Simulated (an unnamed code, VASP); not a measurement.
**C in VASP and in the unnamed code**

```
C
1.0
     2.52210    0.00000    0.00000
    -1.26105    2.18420    0.00000
     0.00000    0.00000    8.23710
C
8
Direct
  0.00000 0.00000 0.09375
  0.00000 0.00000 0.59375
  0.00000 0.00000 0.40625
  0.00000 0.00000 0.90625
  0.30456 0.60913 0.15086
  0.66667 0.33333 0.65625
  0.33333 0.66667 0.34375
  0.66667 0.33333 0.84375
```

Alike in both runs: task single point; functional PBE; k mesh 12 × 12 × 4; occupations gaussian, width 0.05 eV; collinear spin.

|  | VASP | unnamed code |
| --- | --- | --- |
| version | VASP 6.6.1 | unnamed code |
| potentials or method | VASP PAW PBE potentials, release 64 (C) | scalar-relativistic, plane waves |
| plane-wave cutoff (eV) | 600 | 780 |
| valence electrons in the cell | 32 | 32 |

|  | VASP | unnamed code | unnamed code less VASP |
| --- | --- | --- | --- |
| gap on the k mesh at the Fermi level (eV) | 3.72 | 3.72 | -0.003 |
| pressure (GPa) | 4.2 | 3.5 | -0.65 |
| traceless stress, the component that is largest in VASP (GPa) | 6.56 | 6.58 | +0.020 |
| rms of the force components (eV/Å) | 1.680 | 1.669 | -0.0107 |

Atom by atom the forces differ by 0.011 eV/Å (rms over components). With one functional, cell and mesh, what is left measures potentials, basis and numerics. The unnamed code's warnings: no starting moments, radial quadrature taken.

Run times:

|  | VASP | unnamed code |
| --- | --- | --- |
| wall time | not given | 20 s |
| run on | 1 core | 2 threads |
| processor | virtual AMD Turin | Arm Neoverse V2 |
| launch command | `mpirun -np 1 vasp_std > vasp.out` | `dft run input.yaml --threads 2 --pin off --max-ram 5120MiB --backend cpu --events-out ev --progress --plain --runs-dir out` |

Each run was timed once on a shared host, so it is rough. A time includes anything else that the run computed. The unnamed code was a development build.
